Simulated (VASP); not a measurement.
Crystal: Be6S.

```xyz
7
Lattice="4.0200 0.0000 0.0000 -2.0100 3.4814 0.0000 0.0000 0.0000 4.8054" Properties=species:S:1:pos:R:3 pbc="T T T"
Be    2.0100    0.0000    0.0000
Be   -1.0050    1.7407    0.0000
Be    1.0050    1.7407    0.0000
Be    2.0100    0.0000    2.4027
Be   -1.0050    1.7407    2.4027
Be    1.0050    1.7407    2.4027
S     0.0000    0.0000    2.4027
```

The cell was generated, and may not be a known phase.

| Item | Value |
| --- | --- |
| Program | VASP 6.6.1 |
| Task | relaxation of cell and atoms |
| Functional | PBE |
| Potentials or basis | VASP PAW PBE potentials, release 64 (Be, S) |
| Cutoff | 600 eV |
| k mesh | 5 × 5 × 4 |
| Occupations | gaussian, width 0.2 eV |
| Spin | no spin polarisation |

At the start: pressure 23.4 GPa; volume 9.61 Å³/atom.

Question: Where does the relaxation end?

Answer: Over 8 steps the energy falls by 153.2 meV/atom and the volume is 12.36 Å³/atom (+28.6 %); space group P6/mmm (No. 191, to 0.1 Å) before and after.

The path:
```csv
step,energy change (eV),largest force (eV/Å),pressure (GPa),volume (Å³)
1,0.0000,0.0000,23.41,67.25
2,-0.9663,0.0000,-0.32,81.79
3,-0.9698,0.0000,0.79,80.74
4,-0.9697,0.0000,0.49,81.02
5,-0.9917,0.0000,0.40,81.80
6,-1.0449,0.0000,0.30,84.10
7,-1.0603,0.0000,0.17,88.55
8,-1.0721,0.0000,0.19,86.51
```

Final structure:
```
CELL_PARAMETERS angstrom
4.29906 0.00000 0.00000
-2.14953 3.72310 0.00000
0.00000 0.00000 5.40495
ATOMIC_POSITIONS crystal
Be 0.50000 0.00000 0.00000
Be 0.00000 0.50000 0.00000
Be 0.50000 0.50000 0.00000
Be 0.50000 0.00000 0.50000
Be 0.00000 0.50000 0.50000
Be 0.50000 0.50000 0.50000
S 0.00000 0.00000 0.50000
```

Caveat: the k points lie up to 0.34 Å⁻¹ apart in the final cell, too coarse for converged energies and pressures of a metal; the volume moved by over 15 % at a fixed basis, so the end points are rough.

Run time: the PBE cell relaxation behind this (7 atoms in its input) needed 1.9 min of wall time on one MPI rank of Intel Xeon (Emerald Rapids). Launch command: `mpirun -np 1 vasp_std > vasp.out`. The host was shared, so the time is rough.
